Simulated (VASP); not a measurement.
# ZnO (P6_3mc) in VASP: electric field gradients with PBE

Aim: the electric field gradients of ZnO with PBE.

All numbers are computed with VASP 6.6.1; they aren't measurements. Logs are shortened: lines on timing, memory, paths and dates and some standing lists are left out, and cuts for length are marked.

### Step 1. The cell of the first run

It takes space group P6_3mc (No. 186, hexagonal). Conventional cell: a = 3.249 Å, b = 3.249 Å, c = 5.204 Å, α = 90.00°, β = 90.00°, γ = 120.00°. Within 2.6 Å of Zn (site symmetry 3m) lie 4 O at 1.97 to 1.99 Å. Within 2.6 Å of O (site symmetry 3m) lie 4 Zn at 1.97 to 1.99 Å.

### Step 2. Electric field gradients, PBE

The input, INCAR:

```
SYSTEM = ZnO
ALGO = Normal ; EDIFF = 1E-8
ENCUT = 520 ; GGA = PE
GGA_COMPAT = .False. ; ISIF = 2
ISMEAR = -1 ; LASPH = .True.
LCHARG = .False. ; LEFG = .True.
LREAL = .False. ; LWAVE = .False.
NBANDS = 26 ; NELM = 120
PREC = Accurate ; SIGMA = 0.01
```

The input, KPOINTS:

```
k-points
0
Gamma
  8 8 5
  0 0 0
```

The input, POSCAR:

```
ZnO
1.0
    3.2493987239      0.0000000000      0.0000000000
   -1.6246993619      2.8140618419      0.0000000000
    0.0000000000      0.0000000000      5.2038000000
Zn O
2 2
Direct
    0.3333333333      0.6666666667      0.0000000000
    0.6666666667      0.3333333333      0.5000000000
    0.3333333333      0.6666666667      0.3821000000
    0.6666666667      0.3333333333      0.8821000000
```

Potentials or basis: VASP PAW PBE potentials, release 64 (Zn, O).

Command:

```bash
> cat potpaw_PBE.64/Zn/POTCAR potpaw_PBE.64/O/POTCAR > POTCAR
> mpirun -np 1 vasp_std > vasp.out
```

OUTCAR:

```text
SYSTEM = ZnO
   EDIFF = 1E-8
   ENCUT = 520
   GGA = PE
   ISIF = 2
   ISMEAR = -1
   LASPH = .True.
   LREAL = .False.
   NELM = 120
   PREC = Accurate

 ion  position               nearest neighbor table
   1  0.333  0.667  0.000-   4 1.97   4 1.97   4 1.97   3 1.99
   2  0.667  0.333  0.500-   3 1.97   3 1.97   3 1.97   4 1.99
   3  0.333  0.667  0.382-   2 1.97   2 1.97   2 1.97   1 1.99
   4  0.667  0.333  0.882-   1 1.97   1 1.97   1 1.97   2 1.99

  LATTYP: Found a hexagonal cell.
 ALAT       =     3.2493987239
 C/A-ratio  =     1.6014655148

  Lattice vectors:

 A1 = (   3.2493987239,   0.0000000000,   0.0000000000)
 A2 = (  -1.6246993619,   2.8140618419,   0.0000000000)
 A3 = (   0.0000000000,   0.0000000000,   5.2038000000)

Analysis of symmetry for initial positions (statically):
=====================================================================
 Subroutine PRICEL returns:
 Original cell was already a primitive cell.

 Routine SETGRP: Setting up the symmetry group for a
 hexagonal supercell.

 Subroutine GETGRP returns: Found 12 space group operations
 (whereof  6 operations were pure point group operations)
 out of a pool of 24 trial point group operations.

The static configuration has the point symmetry C_3v.
 The point group associated with its full space group is C_6v.

Analysis of symmetry for dynamics (positions and initial velocities):
=====================================================================
 Subroutine PRICEL returns:
 Original cell was already a primitive cell.

 Routine SETGRP: Setting up the symmetry group for a
 hexagonal supercell.

 Subroutine GETGRP returns: Found 12 space group operations
 (whereof  6 operations were pure point group operations)
 out of a pool of 24 trial point group operations.

The dynamic configuration has the point symmetry C_3v.
 The point group associated with its full space group is C_6v.

 Subroutine INISYM returns: Found 12 space group operations
 (whereof  6 operations are pure point group operations),
 and found     1 'primitive' translations

----------------------------------------------------------------------------------------

                                     Primitive cell

  volume of cell :      47.5836

  direct lattice vectors                    reciprocal lattice vectors
     3.249398724  0.000000000  0.000000000     0.307749244  0.177679109  0.000000000
    -1.624699362  2.814061842  0.000000000     0.000000000  0.355358217  0.000000000
     0.000000000  0.000000000  5.203800000     0.000000000  0.000000000  0.192167262

  length of vectors
     3.249398724  3.249398724  5.203800000     0.355358217  0.355358217  0.192167262

  position of ions in fractional coordinates (direct lattice)
     0.333333333  0.666666667  0.000000000
     0.666666667  0.333333333  0.500000000
     0.333333333  0.666666667  0.382100000
     0.666666667  0.333333333  0.882100000

  ion indices of the primitive-cell ions
   primitive index   ion index
                 1           1
                 2           2
                 3           3
                 4           4

----------------------------------------------------------------------------------------

 KPOINTS: k-points

Automatic generation of k-mesh.
 Grid dimensions read from file:
 generate k-points for:    8    8    5

 Generating k-lattice:

  Cartesian coordinates                     Fractional coordinates (reciprocal lattice)
     0.038468655  0.022209889  0.000000000     0.125000000  0.000000000  0.000000000
     0.000000000  0.044419777  0.000000000     0.000000000  0.125000000  0.000000000
     0.000000000  0.000000000  0.038433452     0.000000000  0.000000000  0.200000000

  Length of vectors
     0.044419777  0.044419777  0.038433452

  Shift w.r.t. Gamma in fractional coordinates (k-lattice)
     0.000000000  0.000000000  0.000000000

 Subroutine IBZKPT returns following result:
 ===========================================

 Found     30 irreducible k-points:

 Following reciprocal coordinates:
            Coordinates               Weight
  0.000000  0.000000  0.000000      1.000000
  0.125000 -0.000000  0.000000      6.000000
  0.250000 -0.000000  0.000000      6.000000
  0.375000 -0.000000  0.000000      6.000000
  0.500000 -0.000000  0.000000      3.000000
  0.125000  0.125000  0.000000      6.000000
[... 16 lines left out ...]
  0.250000 -0.000000  0.400000     12.000000
  0.375000 -0.000000  0.400000     12.000000
 [... further k-points ...]
   k-points           NKPTS =     30   k-points in BZ     NKDIM =     30   number of bands    NBANDS=     26
   number of dos      NEDOS =    301   number of ions     NIONS =      4
   total plane-waves  NPLWV =  23040
   dimension x,y,z NGX =    24 NGY =   24 NGZ =   40
   dimension x,y,z NGXF=    48 NGYF=   48 NGZF=   80
   ions per type =               2   2
   NGX,Y,Z   is equivalent  to a cutoff of  12.28, 12.28, 12.78 a.u.
   NGXF,Y,Z  is equivalent  to a cutoff of  24.56, 24.56, 25.56 a.u.
 SYSTEM =  ZnO
   PREC   = accura    normal or accurate (medium, high low for compatibility)
   ISTART =      0    job   : 0-new  1-cont  2-samecut
   ICHARG =      2    charge: 1-file 2-atom 10-const
   ISPIN  =      1    spin polarized calculation?
   LNONCOLLINEAR =      F non collinear calculations
   LSORBIT =      F    spin-orbit coupling
   LASPH  =      T    aspherical Exc in radial PAW
   ENCUT  =  520.0 eV  38.22 Ry    6.18 a.u.   6.04  6.04  9.68*2*pi/ulx,y,z
   NELM   =    120;   NELMIN=  2; NELMDL= -5     # of ELM steps
   EDIFF  = 0.1E-07   stopping-criterion for ELM
   LREAL  =      F    real-space projection
   EDIFFG = 0.1E-06   stopping-criterion for IOM
   NSW    =      0    number of steps for IOM
   IBRION =     -1    ionic relax: 0-MD 1-quasi-New 2-CG
   NFREE  =      0    steps in history (QN), initial steepest desc. (CG)
   ISIF   =      2    stress and relaxation
   ISYM   =      2    0-nonsym 1-usesym 2-fastsym
   POTIM  = 0.5000    time-step for ionic-motion
   TEBEG  =    0.0;   TEEND  =   0.0 temperature during run
   PSTRESS=    0.0 pullay stress
   NELECT =      36.0000    total number of electrons
   NUPDOWN=      -1.0000    fix difference up-down
   EMIN   =  10.00;   EMAX   =-10.00  energy-range for DOS
   EFERMI =   0.00;   METHOD = LEGACY
   ISMEAR =    -1;   SIGMA  =   0.01  broadening in eV -4-tet -1-fermi 0-gaus
   EFERMI_NEDOS =   21; number of points for ismear=-14 and -15
   IALGO  =     38    algorithm
   IMIX   =      4    mixing-type and parameters
     AMIX     =   0.40;   BMIX     =  1.00
     AMIX_MAG =   1.60;   BMIX_MAG =  1.00
  volume/ion in A,a.u.               =      11.90        80.28
  Fermi-wavevector in a.u.,A,eV,Ry     =   1.491729  2.818959 30.276436  2.225255
  Thomas-Fermi vector in A             =   2.604347
   LORBIT       =      0    0 simple, 1 ext, 2 COOP (PROOUT), +10 PAW based schemes
   GGA     = PE    functional components
   LHFCALC =     F    Hartree Fock is set to
   AEXX    =    0.0000 exact exchange contribution
   IVDW    =     0    specifies the selected vdW correction
   LEPSILON=     F    determine dielectric tensor
   LRPA    =     F    only Hartree local field effects (RPA)
 non-spin polarized calculation
  energy-cutoff  :      520.00
  volume of cell :       47.58
 maximum number of plane-waves:      1299
   NGX = 13   NGY = 13   NGZ = 19

 number of electron      36.0000016 magnetization

 Free energy of the ion-electron system (eV)
  ---------------------------------------------------
  ext. energy  EPLUGINS =         0.00000000
  ---------------------------------------------------
  free energy    TOTEN  =       -17.82184199 eV

  energy without entropy =      -17.82184199  energy(sigma->0) =      -17.82184199

 E-fermi :   1.4440     XC(G=0): -10.9128

 val. band max:        1.2085395836   @ k =   0.0000   0.0000   0.0000
 cond. band min:       1.9979161689   @ k =   0.0000   0.0000   0.0000
 fundamental gap:      0.7893765853
 Fermi energy:         1.4440408391

 k-point     1 :       0.0000    0.0000    0.0000
  band No.  band energies     occupation
      1     -16.8864      2.00000
      2     -16.1569      2.00000
      3      -4.4995      2.00000
      4      -4.4995      2.00000
      5      -4.4125      2.00000
      6      -4.4038      2.00000
[... 18 lines left out ...]
     25      15.3184      0.00000
     26      15.3184      0.00000

 k-point     2 :       0.1250   -0.0000    0.0000
  band No.  band energies     occupation
      1     -16.8021      2.00000
      2     -16.1203      2.00000
      3      -4.5926      2.00000
      4      -4.4490      2.00000
      5      -4.3724      2.00000
      6      -4.3320      2.00000
[... 18 lines left out ...]
     25      15.4535      0.00000
     26      15.4984      0.00000

 k-point     3 :       0.2500   -0.0000    0.0000
  band No.  band energies     occupation
      1     -16.5839      2.00000
      2     -16.0387      2.00000
      3      -4.7532      2.00000
      4      -4.4068      2.00000
      5      -4.3376      2.00000
      6      -4.1994      2.00000
[... 18 lines left out ...]
     25      14.5601      0.00000
     26      15.4137      0.00000

 k-point     4 :       0.3750   -0.0000    0.0000
  band No.  band energies     occupation
      1     -16.3321      2.00000
      2     -15.9804      2.00000
      3      -4.7927      2.00000
      4      -4.4692      2.00000
      5      -4.2520      2.00000
      6      -3.9966      2.00000
[... 18 lines left out ...]
     25      14.5986      0.00000
     26      15.3279      0.00000
[... 496 lines left out ...]
      1     -16.5728      2.00000
      2     -16.3620      2.00000
      3      -4.7310      2.00000
      4      -4.7121      2.00000
      5      -4.4009      2.00000
      6      -4.3907      2.00000
[... 18 lines left out ...]
     25      14.3333      0.00000
     26      14.6774      0.00000

 k-point    23 :       0.2500   -0.0000    0.4000
  band No.  band energies     occupation
      1     -16.3959      2.00000
      2     -16.2272      2.00000
      3      -4.8570      2.00000
      4      -4.7925      2.00000
      5      -4.2613      2.00000
      6      -4.2475      2.00000
[... 18 lines left out ...]
     25      14.6380      0.00000
     26      14.8787      0.00000

 k-point    24 :       0.3750   -0.0000    0.4000
  band No.  band energies     occupation
      1     -16.2047      2.00000
      2     -16.0956      2.00000
      3      -4.9142      2.00000
      4      -4.8427      2.00000
      5      -4.1285      2.00000
      6      -4.0628      2.00000
[... 18 lines left out ...]
     25      14.7796      0.00000
     26      15.0086      0.00000

 [... further k-points ...]

------------------------ aborting loop because EDIFF is reached ----------------------------------------

  FORCE on cell =-STRESS in cart. coord.  units (eV):
  Direction    XX          YY          ZZ          XY          YZ          ZX
  --------------------------------------------------------------------------------------
  -------------------------------------------------------------------------------------
  Total        1.7573435      1.7573435      1.8339165      0.0000000      0.0000000     -0.0000000
  in kB       59.1711474     59.1711474     61.7494216      0.0000000      0.0000000     -0.0000000
  external PRESSURE =      60.0305722 kB  Pullay stress =       0.0000000 kB

 VOLUME and BASIS-vectors are now :
 -----------------------------------------------------------------------------
  energy-cutoff  :      520.00
  volume of cell :       47.58
      direct lattice vectors                 reciprocal lattice vectors
     3.249398724  0.000000000  0.000000000     0.307749244  0.177679109  0.000000000
    -1.624699362  2.814061842  0.000000000     0.000000000  0.355358217  0.000000000
     0.000000000  0.000000000  5.203800000     0.000000000  0.000000000  0.192167262

 POSITION                                       TOTAL-FORCE (eV/Angst)
 -----------------------------------------------------------------------------------
     -0.00000      1.87604      0.00000        -0.000000      0.000000      0.032623
      1.62470      0.93802      2.60190        -0.000000     -0.000000      0.032623
     -0.00000      1.87604      1.98837         0.000000     -0.000000     -0.032623
      1.62470      0.93802      4.59027        -0.000000      0.000000     -0.032623
 -----------------------------------------------------------------------------------
    total drift:                               -0.000000     -0.000000     -0.000165

  FREE ENERGIE OF THE ION-ELECTRON SYSTEM (eV)
  ---------------------------------------------------
  free  energy   TOTEN  =       -17.8218419922 eV

  energy  without entropy=      -17.8218419922  energy(sigma->0) =      -17.82184199

 Electric field gradients (V/A^2)
---------------------------------------------------------------------
 ion       V_xx      V_yy      V_zz      V_xy      V_xz      V_yz
---------------------------------------------------------------------
   1      -3.809    -3.810     7.620    -0.001     0.000    -0.000
   2      -3.809    -3.810     7.620    -0.001    -0.000     0.000
   3       1.659     1.655    -3.314    -0.004     0.000    -0.000
   4       1.659     1.655    -3.314    -0.004    -0.000     0.000
---------------------------------------------------------------------

 Electric field gradients after diagonalization (V/A^2)
 (convention: |V_zz| > |V_xx| > |V_yy|)
----------------------------------------------------------------------
 ion       V_xx      V_yy      V_zz     asymmetry (V_yy - V_xx)/ V_zz
----------------------------------------------------------------------
   1      -3.811    -3.809     7.620       0.000
   2      -3.811    -3.809     7.620       0.000
   3       1.661     1.653    -3.314       0.003
   4       1.661     1.653    -3.314       0.003
----------------------------------------------------------------------

           NMR quadrupolar parameters

 Cq : quadrupolar parameter    Cq=e*Q*V_zz/h
 eta: asymmetry parameters     (V_yy - V_xx)/ V_zz
 Q  : nuclear electric quadrupole moment in mb (millibarn)
----------------------------------------------------------------------
 ion       Cq(MHz)       eta       Q (mb)
----------------------------------------------------------------------
   1       0.018       0.000       1.000
   2       0.018       0.000       1.000
   3      -0.008       0.003       1.000
   4      -0.008       0.003       1.000
----------------------------------------------------------------------
```

Wall time 28 s (1 thread of Intel Xeon 8481C, shared host); peak memory 0.17 GiB.

What came out:

```yaml
Free_energy: -17.8218 eV
Pressure: 6.0 GPa
Largest_force: 0.033 eV/Å
Band_gap_on_the_k_mesh: 0.79 eV
Largest_electric_field_gradient_by_atom: Zn +7.6; O -3.3 V/Å²
```

Forces in eV/Å, atoms in the order of the input:
```
Zn   0.000  0.000  0.033
Zn   0.000  0.000  0.033
O    0.000  0.000 -0.033
O    0.000  0.000 -0.033
```

Stress tensor (GPa, compression positive):
```
5.92 0.00 0.00
0.00 5.92 0.00
0.00 0.00 6.17
```

Levels at points of the mesh, in eV from the valence-band top:
| k point | band 14 | band 15 | band 16 | band 17 | band 18 | band 19 | band 20 | band 21 | band 22 | band 23 |
| --- | --- | --- | --- | --- | --- | --- | --- | --- | --- | --- |
| (0.00, 0.00, 0.00) | -0.79 | -0.79 | -0.09 | 0.00 | 0.00 | 0.79 | 5.19 | 8.25 | 12.84 | 12.84 |
| (0.50, 0.00, 0.00) | -3.59 | -2.81 | -2.28 | -1.27 | -0.86 | 5.77 | 6.86 | 7.64 | 8.47 | 10.60 |

Electric field gradients, principal values (V/Å²):
| atom | least | middle | greatest (by size) |
| --- | --- | --- | --- |
| 1 Zn | -3.809 | -3.811 | 7.620 |
| 2 Zn | -3.809 | -3.811 | 7.620 |
| 3 O | 1.653 | 1.661 | -3.314 |
| 4 O | 1.653 | 1.661 | -3.314 |

Caveat: the cell stands under pressure; semilocal functionals underestimate gaps, and a narrow one can read as zero; without QUAD_EFG the Cq values of the log hold for a quadrupole moment of 1 mb, not for the nuclei.
